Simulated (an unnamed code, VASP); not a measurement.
## IrRh5: VASP beside the unnamed code

```xyz
6
Lattice="2.7283 0.0000 0.0000 -1.3641 2.3628 0.0000 0.0000 0.0000 13.1908" Properties=species:S:1:pos:R:3 pbc="T T T"
Ir    1.3641    0.7876    6.5954
Rh    0.0000    1.5752    8.7932
Rh    0.0000    1.5752    0.0000
Rh    0.0000    1.5752    4.3976
Rh    1.3641    0.7876   11.0016
Rh    1.3641    0.7876    2.1892
```

Alike in both runs: task single point; functional r2SCAN; k mesh 18 × 18 × 4; occupations gaussian, width 0.1 eV; no spin polarisation.

|  | VASP | unnamed code |
| --- | --- | --- |
| version | VASP 6.6.1 | unnamed code |
| potentials or method | VASP PAW PBE potentials, release 64 (Ir, Rh_pv) | scalar-relativistic, plane waves, PAW |
| plane-wave cutoff (eV) | 520 | 500 |
| valence electrons in the cell | 84 | 102 |

|  | VASP | unnamed code | unnamed code less VASP |
| --- | --- | --- | --- |
| gap on the k mesh at the Fermi level (eV) | none | none | - |
| pressure (GPa) | -5.2 | -6.5 | -1.30 |
| traceless stress, the component that is largest in VASP (GPa) | -0.13 | -0.18 | -0.055 |
| rms of the force components (eV/Å) | 0.003 | 0.012 | +0.0090 |

VASP's potentials were made for PBE, not for r2SCAN. Atom by atom the forces differ by 0.014 eV/Å (rms over components). A gap of «none» marks a metal or a gap that the smearing closes. VASP's potentials hold 84 valence electrons a cell and the unnamed code's 102, so a difference there can come from the potentials and not from the codes.

Spin-orbit coupling is off throughout.

Time and hardware:

|  | VASP | unnamed code |
| --- | --- | --- |
| wall time | not given | 50 s |
| run on | 1 core | 4 threads |
| processor | virtual AMD Turin | Intel Xeon 6975P-C (Granite Rapids) |
| launch command | `mpirun -np 1 vasp_std > vasp.out` | `dft run input.yaml --threads 4 --pin off --max-ram 8192MiB --backend cpu --events-out ev --progress --plain --runs-dir out` |

Each run was timed once on a shared host, so it is rough. A time includes anything else that the run computed. The unnamed code was a development build.
